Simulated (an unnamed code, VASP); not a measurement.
**Zr in VASP and in the unnamed code**

```
CELL_PARAMETERS angstrom
3.23200 0.00000 0.00000
-1.61600 2.79899 0.00000
0.00000 0.00000 5.14700
ATOMIC_POSITIONS crystal
Zr 0.22980 0.59088 0.13343
Zr 0.66667 0.33333 0.75000
```

Alike in both runs: task single point; functional PBEsol; k mesh 18 × 18 × 10; occupations gaussian, width 0.15 eV; no spin polarisation.

```csv
,VASP,unnamed code
version,VASP 6.6.1,unnamed code
potentials or method,"VASP PAW PBE potentials, release 64 (Zr_sv)","scalar-relativistic, plane waves, PAW"
plane-wave cutoff (eV),500,420
valence electrons in the cell,24,24
```

|  | VASP | unnamed code | unnamed code less VASP |
| --- | --- | --- | --- |
| gap on the k mesh at the Fermi level (eV) | none | none | - |
| pressure (GPa) | 7.6 | 7.4 | -0.19 |
| traceless stress, the component that is largest in VASP (GPa) | 6.32 | 6.21 | -0.111 |
| rms of the force components (eV/Å) | 2.397 | 2.371 | -0.0257 |

VASP's potentials were made for PBE, not for PBEsol. Atom by atom the forces differ by 0.028 eV/Å (rms over components). A gap of «none» marks a metal or a gap that the smearing closes. With one functional, cell and mesh, what is left measures potentials, basis and numerics.

Cost of the runs:

- unnamed code: 59 s of wall time on 1 thread of an Arm Neoverse V1, started by `dft run input.yaml --threads 1 --pin off --max-ram 2560MiB --backend cpu --events-out ev --progress --plain --runs-dir out`.

Each run was timed once on a host shared with other jobs, which can slow it. A run may also have computed things that aren't shown. The unnamed code was a development build.
